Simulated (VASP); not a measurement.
# Cs (Fd-3m) in VASP: further runs

Cs is run at these levels: PBE; tasks: electric field gradients.

Everything below comes from runs of VASP 6.6.1. Logs are shortened: lines on timing, memory, paths and dates and some standing lists are left out, and cuts for length are marked.

### 1 The cell of the first run

The structure is cubic, space group Fd-3m (No. 227). The conventional cell has a = 11.390 Å, b = 11.390 Å, c = 11.390 Å, α = 90.00°, β = 90.00°, γ = 90.00°.

This isn't the form of Cs at room conditions, which is bcc.

### 2 Electric field gradients, PBE (184.73 Å³/atom)

INCAR reads:

```
SYSTEM = Cs
PREC = Accurate
ENCUT = 520
EDIFF = 1E-8
ISMEAR = -1
SIGMA = 0.05
LREAL = .FALSE.
LASPH = .TRUE.
NELM = 80
ALGO = Normal
ISIF = 2
LWAVE = .FALSE.
LCHARG = .FALSE.
GGA = PE
LEFG = .TRUE.
NBANDS = 16
```

KPOINTS reads:

```
Automatic mesh
0
G
  11 11 11
  0 0 0
```

POSCAR reads:

```
Cs
1.0
    0.0000000000      5.6952488109      5.6952488109
    5.6952488109      0.0000000000      5.6952488109
    5.6952488109      5.6952488109      0.0000000000
Cs
2
Direct
    0.0000000000      0.0000000000      0.0000000000
    0.2500000000      0.2500000000      0.2500000000
```

Potentials or basis: VASP PAW PBE potentials, release 64 (Cs_sv).

On the command line:

```
$ cat potpaw_PBE.64/Cs_sv/POTCAR > POTCAR
$ mpirun -np 1 vasp_std > vasp.out
```

OUTCAR:

```text
SYSTEM = Cs
   PREC = Accurate
   ENCUT = 520
   EDIFF = 1E-8
   ISMEAR = -1
   LREAL = .FALSE.
   LASPH = .TRUE.
   NELM = 80
   ISIF = 2
   GGA = PE

 ion  position               nearest neighbor table
   1  0.000  0.000  0.000-
   2  0.250  0.250  0.250-

  LATTYP: Found a face centered cubic cell.
 ALAT       =    11.3904976218

  Lattice vectors:

 A1 = (   0.0000000000,   5.6952488109,   5.6952488109)
 A2 = (   5.6952488109,   0.0000000000,   5.6952488109)
 A3 = (   5.6952488109,   5.6952488109,   0.0000000000)

Analysis of symmetry for initial positions (statically):
=====================================================================
 Subroutine PRICEL returns:
 Original cell was already a primitive cell.

 Routine SETGRP: Setting up the symmetry group for a
 face centered cubic supercell.

 Subroutine GETGRP returns: Found 48 space group operations
 (whereof 24 operations were pure point group operations)
 out of a pool of 48 trial point group operations.

The static configuration has the point symmetry T_d .
 The point group associated with its full space group is O_h .

Analysis of symmetry for dynamics (positions and initial velocities):
=====================================================================
 Subroutine PRICEL returns:
 Original cell was already a primitive cell.

 Routine SETGRP: Setting up the symmetry group for a
 face centered cubic supercell.

 Subroutine GETGRP returns: Found 48 space group operations
 (whereof 24 operations were pure point group operations)
 out of a pool of 48 trial point group operations.

The dynamic configuration has the point symmetry T_d .
 The point group associated with its full space group is O_h .

 Subroutine INISYM returns: Found 48 space group operations
 (whereof 24 operations are pure point group operations),
 and found     1 'primitive' translations

----------------------------------------------------------------------------------------

                                     Primitive cell

  volume of cell :     369.4606

  direct lattice vectors                    reciprocal lattice vectors
     0.000000000  5.695248811  5.695248811    -0.087792477  0.087792477  0.087792477
     5.695248811  0.000000000  5.695248811     0.087792477 -0.087792477  0.087792477
     5.695248811  5.695248811  0.000000000     0.087792477  0.087792477 -0.087792477

  length of vectors
     8.054298109  8.054298109  8.054298109     0.152061031  0.152061031  0.152061031

  position of ions in fractional coordinates (direct lattice)
     0.000000000  0.000000000  0.000000000
     0.250000000  0.250000000  0.250000000

  ion indices of the primitive-cell ions
   primitive index   ion index
                 1           1
                 2           2

----------------------------------------------------------------------------------------

 KPOINTS: Automatic mesh

Automatic generation of k-mesh.
 Grid dimensions read from file:
 generate k-points for:   11   11   11

 Generating k-lattice:

  Cartesian coordinates                     Fractional coordinates (reciprocal lattice)
    -0.007981134  0.007981134  0.007981134     0.090909091  0.000000000  0.000000000
     0.007981134 -0.007981134  0.007981134     0.000000000  0.090909091  0.000000000
     0.007981134  0.007981134 -0.007981134     0.000000000  0.000000000  0.090909091

  Length of vectors
     0.013823730  0.013823730  0.013823730

  Shift w.r.t. Gamma in fractional coordinates (k-lattice)
     0.000000000  0.000000000  0.000000000

 Subroutine IBZKPT returns following result:
 ===========================================

 Found     56 irreducible k-points:

 Following reciprocal coordinates:
            Coordinates               Weight
  0.000000  0.000000  0.000000      1.000000
  0.090909  0.000000  0.000000      8.000000
  0.181818  0.000000  0.000000      8.000000
  0.272727  0.000000  0.000000      8.000000
  0.363636  0.000000  0.000000      8.000000
  0.454545  0.000000  0.000000      8.000000
[... 16 lines left out ...]
 -0.272727  0.181818  0.000000     24.000000
 -0.181818  0.181818  0.000000     12.000000
 [... further k-points ...]
   k-points           NKPTS =     56   k-points in BZ     NKDIM =     56   number of bands    NBANDS=     16
   number of dos      NEDOS =    301   number of ions     NIONS =      2
   total plane-waves  NPLWV = 216000
   dimension x,y,z NGX =    60 NGY =   60 NGZ =   60
   dimension x,y,z NGXF=   120 NGYF=  120 NGZF=  120
   ions per type =               2
   NGX,Y,Z   is equivalent  to a cutoff of  12.38, 12.38, 12.38 a.u.
   NGXF,Y,Z  is equivalent  to a cutoff of  24.77, 24.77, 24.77 a.u.
 SYSTEM =  Cs
   PREC   = accura    normal or accurate (medium, high low for compatibility)
   ISTART =      0    job   : 0-new  1-cont  2-samecut
   ICHARG =      2    charge: 1-file 2-atom 10-const
   ISPIN  =      1    spin polarized calculation?
   LNONCOLLINEAR =      F non collinear calculations
   LSORBIT =      F    spin-orbit coupling
   LASPH  =      T    aspherical Exc in radial PAW
   ENCUT  =  520.0 eV  38.22 Ry    6.18 a.u.  14.98 14.98 14.98*2*pi/ulx,y,z
   NELM   =     80;   NELMIN=  2; NELMDL= -5     # of ELM steps
   EDIFF  = 0.1E-07   stopping-criterion for ELM
   LREAL  =      F    real-space projection
   EDIFFG = 0.1E-06   stopping-criterion for IOM
   NSW    =      0    number of steps for IOM
   IBRION =     -1    ionic relax: 0-MD 1-quasi-New 2-CG
   NFREE  =      0    steps in history (QN), initial steepest desc. (CG)
   ISIF   =      2    stress and relaxation
   ISYM   =      2    0-nonsym 1-usesym 2-fastsym
   POTIM  = 0.5000    time-step for ionic-motion
   TEBEG  =    0.0;   TEEND  =   0.0 temperature during run
   PSTRESS=    0.0 pullay stress
   NELECT =      18.0000    total number of electrons
   NUPDOWN=      -1.0000    fix difference up-down
   EMIN   =  10.00;   EMAX   =-10.00  energy-range for DOS
   EFERMI =   0.00;   METHOD = LEGACY
   ISMEAR =    -1;   SIGMA  =   0.05  broadening in eV -4-tet -1-fermi 0-gaus
   EFERMI_NEDOS =   21; number of points for ismear=-14 and -15
   IALGO  =     38    algorithm
   IMIX   =      4    mixing-type and parameters
     AMIX     =   0.40;   BMIX     =  1.00
     AMIX_MAG =   1.60;   BMIX_MAG =  1.00
  volume/ion in A,a.u.               =     184.73      1246.62
  Fermi-wavevector in a.u.,A,eV,Ry     =   0.597920  1.129905  4.864194  0.357508
  Thomas-Fermi vector in A             =   1.648828
   LORBIT       =      0    0 simple, 1 ext, 2 COOP (PROOUT), +10 PAW based schemes
   GGA     = PE    functional components
   LHFCALC =     F    Hartree Fock is set to
   AEXX    =    0.0000 exact exchange contribution
   IVDW    =     0    specifies the selected vdW correction
   LEPSILON=     F    determine dielectric tensor
   LRPA    =     F    only Hartree local field effects (RPA)
 non-spin polarized calculation
  energy-cutoff  :      520.00
  volume of cell :      369.46
 maximum number of plane-waves:      9977
   NGX = 29   NGY = 29   NGZ = 29

 number of electron      18.0000004 magnetization

 Free energy of the ion-electron system (eV)
  ---------------------------------------------------
  ext. energy  EPLUGINS =         0.00000000
  ---------------------------------------------------
  free energy    TOTEN  =        -1.20426361 eV

  energy without entropy =       -1.19172890  energy(sigma->0) =       -1.19799626

 E-fermi :  -0.3794     XC(G=0):  -4.2394

 val. band max:       -0.3823611918   @ k =  -0.3636   0.4545   0.0909
 cond. band min:      -0.3660764015   @ k =  -0.4545   0.4545   0.0000
 fundamental gap:      0.0162847904
 Fermi energy:        -0.3793518983

 k-point     1 :       0.0000    0.0000    0.0000
  band No.  band energies     occupation
      1     -24.7187      2.00000
      2     -24.7028      2.00000
      3     -11.5593      2.00000
      4     -11.5593      2.00000
      5     -11.5593      2.00000
      6     -11.4645      2.00000
[... 8 lines left out ...]
     15       1.3334      0.00000
     16       1.3334      0.00000

 k-point     2 :       0.0909    0.0000    0.0000
  band No.  band energies     occupation
      1     -24.7185      2.00000
      2     -24.7031      2.00000
      3     -11.5601      2.00000
      4     -11.5601      2.00000
      5     -11.5590      2.00000
      6     -11.4649      2.00000
[... 8 lines left out ...]
     15       1.2299      0.00000
     16       1.3393      0.00000

 k-point     3 :       0.1818    0.0000    0.0000
  band No.  band energies     occupation
      1     -24.7178      2.00000
      2     -24.7038      2.00000
      3     -11.5623      2.00000
      4     -11.5623      2.00000
      5     -11.5583      2.00000
      6     -11.4660      2.00000
[... 8 lines left out ...]
     15       1.1296      0.00000
     16       1.3617      0.00000

 k-point     4 :       0.2727    0.0000    0.0000
  band No.  band energies     occupation
      1     -24.7168      2.00000
      2     -24.7048      2.00000
      3     -11.5650      2.00000
      4     -11.5650      2.00000
      5     -11.5574      2.00000
      6     -11.4675      2.00000
[... 8 lines left out ...]
     15       1.1877      0.00000
     16       1.4198      0.00000

 k-point     5 :       0.3636    0.0000    0.0000
  band No.  band energies     occupation
      1     -24.7157      2.00000
      2     -24.7059      2.00000
      3     -11.5673      2.00000
      4     -11.5673      2.00000
      5     -11.5565      2.00000
      6     -11.4689      2.00000
[... 8 lines left out ...]
     15       1.2067      0.00000
     16       1.5145      0.00000

 k-point     6 :       0.4545    0.0000    0.0000
  band No.  band energies     occupation
      1     -24.7149      2.00000
      2     -24.7067      2.00000
      3     -11.5687      2.00000
      4     -11.5687      2.00000
      5     -11.5560      2.00000
      6     -11.4697      2.00000
[... 8 lines left out ...]
     15       1.2080      0.00000
     16       1.5941      0.00000
[... 267 lines left out ...]
 k-point    21 :      -0.4545    0.1818    0.0000
  band No.  band energies     occupation
      1     -24.7139      2.00000
      2     -24.7077      2.00000
      3     -11.5763      2.00000
      4     -11.5716      2.00000
      5     -11.5422      2.00000
      6     -11.4833      2.00000
[... 8 lines left out ...]
     15       1.2309      0.00000
     16       1.6094      0.00000

 k-point    22 :      -0.3636    0.1818    0.0000
  band No.  band energies     occupation
      1     -24.7143      2.00000
      2     -24.7073      2.00000
      3     -11.5763      2.00000
      4     -11.5700      2.00000
      5     -11.5438      2.00000
      6     -11.4815      2.00000
[... 8 lines left out ...]
     15       1.2325      0.00000
     16       1.5422      0.00000

 k-point    23 :      -0.2727    0.1818    0.0000
  band No.  band energies     occupation
      1     -24.7153      2.00000
      2     -24.7063      2.00000
      3     -11.5744      2.00000
      4     -11.5676      2.00000
      5     -11.5473      2.00000
      6     -11.4778      2.00000
[... 8 lines left out ...]
     15       1.2314      0.00000
     16       1.4584      0.00000

 k-point    24 :      -0.1818    0.1818    0.0000
  band No.  band energies     occupation
      1     -24.7164      2.00000
      2     -24.7052      2.00000
      3     -11.5708      2.00000
      4     -11.5649      2.00000
      5     -11.5517      2.00000
      6     -11.4732      2.00000
[... 8 lines left out ...]
     15       1.2133      0.00000
     16       1.4022      0.00000

 [... further k-points ...]
[... 5 lines left out ...]
  --------------------------------------------------------------------------------------
  -------------------------------------------------------------------------------------
  Total        0.0278257      0.0278257      0.0278257      0.0000000      0.0000000      0.0000000
  in kB        0.1206672      0.1206672      0.1206672      0.0000000      0.0000000      0.0000000
  external PRESSURE =       0.1206672 kB  Pullay stress =       0.0000000 kB

 VOLUME and BASIS-vectors are now :
 -----------------------------------------------------------------------------
  energy-cutoff  :      520.00
  volume of cell :      369.46
      direct lattice vectors                 reciprocal lattice vectors
     0.000000000  5.695248811  5.695248811    -0.087792477  0.087792477  0.087792477
     5.695248811  0.000000000  5.695248811     0.087792477 -0.087792477  0.087792477
     5.695248811  5.695248811  0.000000000     0.087792477  0.087792477 -0.087792477

 POSITION                                       TOTAL-FORCE (eV/Angst)
 -----------------------------------------------------------------------------------
      0.00000      0.00000      0.00000        -0.000000      0.000000      0.000000
      2.84762      2.84762      2.84762         0.000000     -0.000000     -0.000000
 -----------------------------------------------------------------------------------
    total drift:                                0.000000     -0.000000     -0.000000

  FREE ENERGIE OF THE ION-ELECTRON SYSTEM (eV)
  ---------------------------------------------------
  free  energy   TOTEN  =        -1.2042636101 eV

  energy  without entropy=       -1.1917289039  energy(sigma->0) =       -1.19799626

 Electric field gradients (V/A^2)
---------------------------------------------------------------------
 ion       V_xx      V_yy      V_zz      V_xy      V_xz      V_yz
---------------------------------------------------------------------
   1      -0.000    -0.000    -0.000    -0.000    -0.000    -0.000
   2      -0.000     0.000    -0.000    -0.000    -0.000    -0.000
---------------------------------------------------------------------

 Electric field gradients after diagonalization (V/A^2)
 (convention: |V_zz| > |V_xx| > |V_yy|)
----------------------------------------------------------------------
 ion       V_xx      V_yy      V_zz     asymmetry (V_yy - V_xx)/ V_zz
----------------------------------------------------------------------
   1       0.000     0.000    -0.001       0.000
   2       0.000     0.000    -0.001       0.000
----------------------------------------------------------------------

           NMR quadrupolar parameters

 Cq : quadrupolar parameter    Cq=e*Q*V_zz/h
 eta: asymmetry parameters     (V_yy - V_xx)/ V_zz
 Q  : nuclear electric quadrupole moment in mb (millibarn)
----------------------------------------------------------------------
 ion       Cq(MHz)       eta       Q (mb)
----------------------------------------------------------------------
   1      -0.000       0.000       1.000
   2      -0.000       0.000       1.000
----------------------------------------------------------------------
```

It took 4.9 min on 1 thread of Intel Xeon 8481C, shared host; peak memory 0.63 GiB.

Results:

```
Free energy                             : -1.2043 eV
Pressure                                : 0.0 GPa
Largest electric field gradient by atom : under 0.05 V/Å² on every atom
```

Caveat: spin-orbit coupling is left out, which moves the levels of the heavy elements.

### 3 Electric field gradients, PBE

This run uses another cell than the first one, of 188.50 Å³/atom.

INCAR reads:

```
SYSTEM = Cs
PREC = Accurate ; ENCUT = 520
EDIFF = 1E-8 ; ISMEAR = -1
SIGMA = 0.05 ; LREAL = .False.
LASPH = .True. ; NELM = 60
ALGO = Normal ; ISIF = 2
LWAVE = .False. ; LCHARG = .False.
GGA = PE ; LEFG = .True.
NBANDS = 16
```

KPOINTS reads:

```
regular mesh
0
Gamma
  11 11 11
  0 0 0
```

POSCAR reads:

```
Cs
1.0
    0.0000000000      5.7337313891      5.7337313891
    5.7337313891      0.0000000000      5.7337313891
    5.7337313891      5.7337313891      0.0000000000
Cs
2
Direct
    0.0000000000      0.0000000000      0.0000000000
    0.2500000000      0.2500000000      0.2500000000
```

Potentials or basis: VASP PAW PBE potentials, release 64 (Cs_sv).

On the command line:

```
$ cat potpaw_PBE.64/Cs_sv/POTCAR > POTCAR
$ mpirun -np 1 vasp_std > vasp.out
```

OUTCAR:

```text
SYSTEM = Cs
   PREC = Accurate
   ENCUT = 520
   EDIFF = 1E-8
   ISMEAR = -1
   LREAL = .False.
   LASPH = .True.
   NELM = 60
   ISIF = 2
   GGA = PE

 ion  position               nearest neighbor table
   1  0.000  0.000  0.000-
   2  0.250  0.250  0.250-

  LATTYP: Found a face centered cubic cell.
 ALAT       =    11.4674627782

  Lattice vectors:

 A1 = (   0.0000000000,   5.7337313891,   5.7337313891)
 A2 = (   5.7337313891,   0.0000000000,   5.7337313891)
 A3 = (   5.7337313891,   5.7337313891,   0.0000000000)

Analysis of symmetry for initial positions (statically):
=====================================================================
 Subroutine PRICEL returns:
 Original cell was already a primitive cell.

 Routine SETGRP: Setting up the symmetry group for a
 face centered cubic supercell.

[... 644 lines left out ...]
  energy-cutoff  :      520.00
  volume of cell :      377.00
      direct lattice vectors                 reciprocal lattice vectors
     0.000000000  5.733731389  5.733731389    -0.087203248  0.087203248  0.087203248
     5.733731389  0.000000000  5.733731389     0.087203248 -0.087203248  0.087203248
     5.733731389  5.733731389  0.000000000     0.087203248  0.087203248 -0.087203248

 POSITION                                       TOTAL-FORCE (eV/Angst)
 -----------------------------------------------------------------------------------
      0.00000      0.00000      0.00000        -0.000000     -0.000000     -0.000000
      2.86687      2.86687      2.86687         0.000000      0.000000      0.000000
 -----------------------------------------------------------------------------------
    total drift:                                0.000000     -0.000000     -0.000000

  FREE ENERGIE OF THE ION-ELECTRON SYSTEM (eV)
  ---------------------------------------------------
  free  energy   TOTEN  =        -1.2046928888 eV

  energy  without entropy=       -1.1924685214  energy(sigma->0) =       -1.19858071

 Electric field gradients (V/A^2)
---------------------------------------------------------------------
 ion       V_xx      V_yy      V_zz      V_xy      V_xz      V_yz
---------------------------------------------------------------------
   1      -0.000    -0.000    -0.000    -0.001    -0.001    -0.001
   2      -0.000    -0.000    -0.000    -0.001    -0.001    -0.001
---------------------------------------------------------------------

 Electric field gradients after diagonalization (V/A^2)
 (convention: |V_zz| > |V_xx| > |V_yy|)
----------------------------------------------------------------------
 ion       V_xx      V_yy      V_zz     asymmetry (V_yy - V_xx)/ V_zz
----------------------------------------------------------------------
   1       0.001     0.001    -0.001       0.000
   2       0.001     0.001    -0.001       0.000
----------------------------------------------------------------------

           NMR quadrupolar parameters

 Cq : quadrupolar parameter    Cq=e*Q*V_zz/h
 eta: asymmetry parameters     (V_yy - V_xx)/ V_zz
 Q  : nuclear electric quadrupole moment in mb (millibarn)
----------------------------------------------------------------------
 ion       Cq(MHz)       eta       Q (mb)
----------------------------------------------------------------------
   1      -0.000       0.000       1.000
   2      -0.000       0.000       1.000
----------------------------------------------------------------------
```

stdout:

```text
POSCAR found type information on POSCAR Cs
 POSCAR found :  1 types and       2 ions
 scaLAPACK will be used
 LDA part: xc-table for (Slater+PW92), standard interpolation
 POSCAR, INCAR and KPOINTS ok, starting setup
 FFT: planning ... GRIDC
 FFT: planning ... GRID_SOFT
 FFT: planning ... GRID
 WAVECAR not read
 entering main loop
ion   1

ion   2
```

Wall time 9.2 min (1 thread of Intel Xeon 8481C, shared host); peak memory 0.66 GiB.

What came out:

* Free energy: -1.2047 eV
* Pressure: 0.0 GPa
* Largest electric field gradient by atom: under 0.05 V/Å² on every atom

Caveat: spin-orbit coupling is left out, which moves the levels of the heavy elements.
